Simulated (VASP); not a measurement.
# SnSe (Fm-3m) in VASP: vibrations by perturbation theory with PBE

Aim: the vibrations by perturbation theory of SnSe with PBE.

Everything below comes from runs of VASP 6.6.1. Logs are shortened: lines on timing, memory, paths and dates and some standing lists are left out, and cuts for length are marked.

## 1. The cell of the first run

The structure is cubic, space group Fm-3m (No. 225). The conventional cell has a = 6.020 Å, b = 6.020 Å, c = 6.020 Å, α = 90.00°, β = 90.00°, γ = 90.00°. Sn (site symmetry m-3m) has 6 Se at 3.01 Å within 4.0 Å. Within 4.0 Å of Se (site symmetry m-3m) lie 6 Sn at 3.01 Å.

## 2. Vibrations by perturbation theory, PBE

File INCAR:

```
SYSTEM = SnSe
ALGO     = Normal         ! electronic algorithm
EDIFF    = 1E-8           ! SCF threshold, eV
ENCUT    = 500            ! plane-wave cutoff, eV
GGA      = PE             ! functional
GGA_COMPAT= .FALSE.      
IBRION   = 8              ! ionic algorithm
ISIF     = 2              ! what is computed and relaxed
ISMEAR   = 0              ! smearing method
LASPH    = .TRUE.         ! aspherical terms in the spheres
LCHARG   = .FALSE.        ! write CHGCAR
LEPSILON = .TRUE.         ! dielectric tensor by DFPT
LREAL    = .FALSE.        ! projectors in reciprocal space
LWAVE    = .FALSE.        ! write WAVECAR
NBANDS   = 17             ! bands
NELM     = 120            ! most SCF steps
NSW      = 1              ! ionic steps
PREC     = Accurate       ! precision mode
SIGMA    = 0.01           ! smearing width, eV
```

File KPOINTS:

```
k-points
0
G
  6 6 6
  0 0 0
```

File POSCAR:

```
SnSe
1.0
    0.0000000000      3.0100000000      3.0100000000
    3.0100000000      0.0000000000      3.0100000000
    3.0100000000      3.0100000000      0.0000000000
Sn Se
1 1
Direct
    0.0000000000      0.0000000000      0.0000000000
    0.5000000000      0.5000000000      0.5000000000
```

Potentials or basis: VASP PAW PBE potentials, release 64 (Sn_d, Se).

Run with:

```bash
cat potpaw_PBE.64/Sn_d/POTCAR potpaw_PBE.64/Se/POTCAR > POTCAR
mpirun -np 1 vasp_std > vasp.out
```

OUTCAR:

```text
SYSTEM = SnSe
   EDIFF = 1E-8
   ENCUT = 500
   GGA = PE
   IBRION = 8
   ISIF = 2
   ISMEAR = 0
   LASPH = .TRUE.
   LEPSILON = .TRUE.
   LREAL = .FALSE.
   NELM = 120
   NSW = 1
   PREC = Accurate

 ion  position               nearest neighbor table
   1  0.000  0.000  0.000-   2 3.01   2 3.01   2 3.01   2 3.01   2 3.01   2 3.01
   2  0.500  0.500  0.500-   1 3.01   1 3.01   1 3.01   1 3.01   1 3.01   1 3.01

  LATTYP: Found a face centered cubic cell.
 ALAT       =     6.0200000000

  Lattice vectors:

 A1 = (   0.0000000000,   3.0100000000,   3.0100000000)
 A2 = (   3.0100000000,   0.0000000000,   3.0100000000)
 A3 = (   3.0100000000,   3.0100000000,   0.0000000000)

Analysis of symmetry for initial positions (statically):
=====================================================================
 Subroutine PRICEL returns:
 Original cell was already a primitive cell.

 Routine SETGRP: Setting up the symmetry group for a
 face centered cubic supercell.

 Subroutine GETGRP returns: Found 48 space group operations
 (whereof 48 operations were pure point group operations)
 out of a pool of 48 trial point group operations.

The static configuration has the point symmetry O_h .

Analysis of symmetry for dynamics (positions and initial velocities):
=====================================================================
 Subroutine PRICEL returns:
 Original cell was already a primitive cell.

 Routine SETGRP: Setting up the symmetry group for a
 face centered cubic supercell.

 Subroutine GETGRP returns: Found 48 space group operations
 (whereof 48 operations were pure point group operations)
 out of a pool of 48 trial point group operations.

The dynamic configuration has the point symmetry O_h .

 Subroutine INISYM returns: Found 48 space group operations
 (whereof 48 operations are pure point group operations),
 and found     1 'primitive' translations

----------------------------------------------------------------------------------------

                                     Primitive cell

  volume of cell :      54.5418

  direct lattice vectors                    reciprocal lattice vectors
     0.000000000  3.010000000  3.010000000    -0.166112957  0.166112957  0.166112957
     3.010000000  0.000000000  3.010000000     0.166112957 -0.166112957  0.166112957
     3.010000000  3.010000000  0.000000000     0.166112957  0.166112957 -0.166112957

  length of vectors
     4.256782823  4.256782823  4.256782823     0.287716081  0.287716081  0.287716081

  position of ions in fractional coordinates (direct lattice)
     0.000000000  0.000000000  0.000000000
     0.500000000  0.500000000  0.500000000

  ion indices of the primitive-cell ions
   primitive index   ion index
                 1           1
                 2           2

----------------------------------------------------------------------------------------

 KPOINTS: k-points

Automatic generation of k-mesh.
 Grid dimensions read from file:
 generate k-points for:    6    6    6

 Generating k-lattice:

[... 457 lines left out ...]

 Free energy of the ion-electron system (eV)
  ---------------------------------------------------
  ---------------------------------------------------
  free energy    TOTEN  =        -3.62112955 eV

  energy without entropy =       -3.62112955

------------------------ aborting loop because EDIFF is reached ----------------------------------------

--------------------------------------- Ionic step        2  -------------------------------------------

------------------------ aborting loop because EDIFF is reached ----------------------------------------

--------------------------------------- Ionic step        3  -------------------------------------------

------------------------ aborting loop because EDIFF is reached ----------------------------------------

 PIEZOELECTRIC TENSOR FIELD DIRECTION 3  (e Angst)
 -----------------------------------------------------------------------------
     0.00802  0.00000  0.00000           (  0.00000  0.00000  0.00000)
     0.00000  0.00802 -0.00000           (  0.00000  0.00000 -0.00000)
     0.00000 -0.00000 -0.00547           (  0.00000 -0.00000  0.00002)

 PIEZOELECTRIC TENSOR FIELD DIRECTION 3  (C/m^2)
 -----------------------------------------------------------------------------
     0.00236  0.00000  0.00000
     0.00000  0.00236 -0.00000
     0.00000 -0.00000 -0.00161

--------------------------------------- Ionic step        4  -------------------------------------------

------------------------ aborting loop because EDIFF is reached ----------------------------------------

[... ionic steps 5 to 6 ...]

--------------------------------------- Ionic step        7  -------------------------------------------

 Free energy of the ion-electron system (eV)
  ---------------------------------------------------
  ---------------------------------------------------
  free energy    TOTEN  =        -0.08372687 eV

  energy without entropy =       -0.08372687

------------------------ aborting loop because EDIFF is reached ----------------------------------------

 INTERNAL STRAIN TENSOR  FOR ION    2  DIRECTION 1   (eV/Angst):
 -----------------------------------------------------------------------------
     0.00101 -0.00000  0.00000
    -0.00000  0.00452 -0.00000
     0.00000 -0.00000  0.00452

 MACROSCOPIC STATIC DIELECTRIC TENSOR (including local field effects in DFT)
 ------------------------------------------------------
          23.907496     0.000000     0.000000
           0.000000    23.907496    -0.000000
           0.000000     0.000000    23.907496
 ------------------------------------------------------

 PIEZOELECTRIC TENSOR (including local field effects)  for field in x, y, z        (e  Angst)
          XX          YY          ZZ          XY          YZ          ZX
  --------------------------------------------------------------------------------
  x     0.00000     0.00000     0.00000     0.00000     0.00000     0.00000
  y     0.00000     0.00000     0.00000     0.00000     0.00000     0.00000
  z     0.00000     0.00000     0.00000     0.00000     0.00000     0.00000

 PIEZOELECTRIC TENSOR (including local field effects)  for field in x, y, z        (C/m^2)
          XX          YY          ZZ          XY          YZ          ZX
  --------------------------------------------------------------------------------
  x     0.00000     0.00000     0.00000     0.00000     0.00000     0.00000
  y     0.00000     0.00000     0.00000     0.00000     0.00000     0.00000
  z     0.00000     0.00000     0.00000     0.00000     0.00000     0.00000

 BORN EFFECTIVE CHARGES (including local field effects) (in |e|, cummulative output)
 ---------------------------------------------------------------------------------
 ion    1
    1     5.77457     0.00000     0.00000
    2     0.00000     5.77457     0.00000
    3     0.00000     0.00000     5.77457
 ion    2
    1    -5.77457     0.00000     0.00000
    2     0.00000    -5.77457     0.00000
    3     0.00000     0.00000    -5.77457

 INTERNAL STRAIN TENSOR FOR ION    2 for displacements in x,y,z  (eV/Angst):
          X           Y           Z          XY          YZ          ZX
  --------------------------------------------------------------------------------
  x     0.00000     0.00000     0.00000     0.00000     0.00000     0.00000
  y     0.00000     0.00000     0.00000     0.00000     0.00000     0.00000
  z     0.00000     0.00000     0.00000     0.00000     0.00000     0.00000

 SECOND DERIVATIVES (NOT SYMMETRIZED)
 ------------------------------------
               1X          1Y          1Z          2X          2Y          2Z
  1X    -0.108774    0.000000    0.000000    0.108774    0.000000    0.000000
  1Y     0.000000   -0.108774    0.000000    0.000000    0.108774    0.000000
  1Z     0.000000    0.000000   -0.108774    0.000000    0.000000    0.108774
  2X     0.086961    0.000000    0.000000   -0.086961    0.000000    0.000000
  2Y     0.000000    0.086961    0.000000    0.000000   -0.086961    0.000000
  2Z     0.000000    0.000000    0.086961    0.000000    0.000000   -0.086961

 Eigenvectors and eigenvalues of the dynamical matrix
 ----------------------------------------------------

   1 f  =    0.703306 THz     4.419004 2PiTHz   23.459772 cm-1     2.908640 meV
             X         Y         Z           dx          dy          dz
      0.000000  0.000000  0.000000    -0.674114    0.000000    0.000000
      3.010000  3.010000  3.010000     0.738627    0.000000    0.000000
[... 21 lines left out ...]
   6 f/i=    0.039147 THz     0.245966 2PiTHz    1.305793 cm-1     0.161898 meV
             X         Y         Z           dx          dy          dz
      0.000000  0.000000  0.000000     0.000000    0.000000    0.738627
      3.010000  3.010000  3.010000     0.000000    0.000000    0.674114

--------------------------------------------------------------------------------------------------------

 MACROSCOPIC STATIC DIELECTRIC TENSOR IONIC CONTRIBUTION
 ------------------------------------------------------
        1123.461643     0.000000     0.000000
           0.000000  1123.461643     0.000000
           0.000000     0.000000  1123.461643
 ------------------------------------------------------

 ELASTIC MODULI CONTR FROM IONIC RELAXATION (kBar)
 Direction    XX          YY          ZZ          XY          YZ          ZX
 --------------------------------------------------------------------------------
 XX           0.0000      0.0000      0.0000      0.0000      0.0000      0.0000
 YY           0.0000      0.0000      0.0000      0.0000      0.0000      0.0000
 ZZ           0.0000      0.0000      0.0000      0.0000      0.0000      0.0000
 XY           0.0000      0.0000      0.0000      0.0000      0.0000      0.0000
 YZ           0.0000      0.0000      0.0000      0.0000      0.0000      0.0000
 ZX           0.0000      0.0000      0.0000      0.0000      0.0000      0.0000
 --------------------------------------------------------------------------------

 PIEZOELECTRIC TENSOR IONIC CONTR  for field in x, y, z        (C/m^2)
          XX          YY          ZZ          XY          YZ          ZX
  --------------------------------------------------------------------------------
  x     0.00000     0.00000     0.00000     0.00000     0.00000     0.00000
  y     0.00000     0.00000     0.00000     0.00000     0.00000     0.00000
  z     0.00000     0.00000     0.00000     0.00000     0.00000     0.00000
```

Run time: 13 min. Hardware: 1 thread of Intel Xeon 8259CL, shared host; peak memory 0.22 GiB.

Results:

```yaml
Electronic_dielectric_tensor_diagonal: 23.91
Born_charges_mean_of_the_diagonal: Sn +5.77; Se -5.77 e
Highest_phonon_frequency_at_Γ_LO-TO_splitting_left_out: 23 cm⁻¹
```

Phonon frequencies in cm⁻¹ (negative: imaginary):
```csv
q point,frequencies
"(0.000, 0.000, 0.000)",-1 -1 -1 23 23 23
```

Electronic dielectric tensor:
```
23.91  0.00  0.00
 0.00 23.91  0.00
 0.00  0.00 23.91
```

Born effective charge tensors (e):
atom 1, Sn
```
5.77 0.00 0.00
0.00 5.77 0.00
0.00 0.00 5.77
```
atom 2, Se
```
-5.77  0.00  0.00
 0.00 -5.77  0.00
 0.00  0.00 -5.77
```

Caveat: spin-orbit coupling is left out, which moves the levels of the heavy elements.
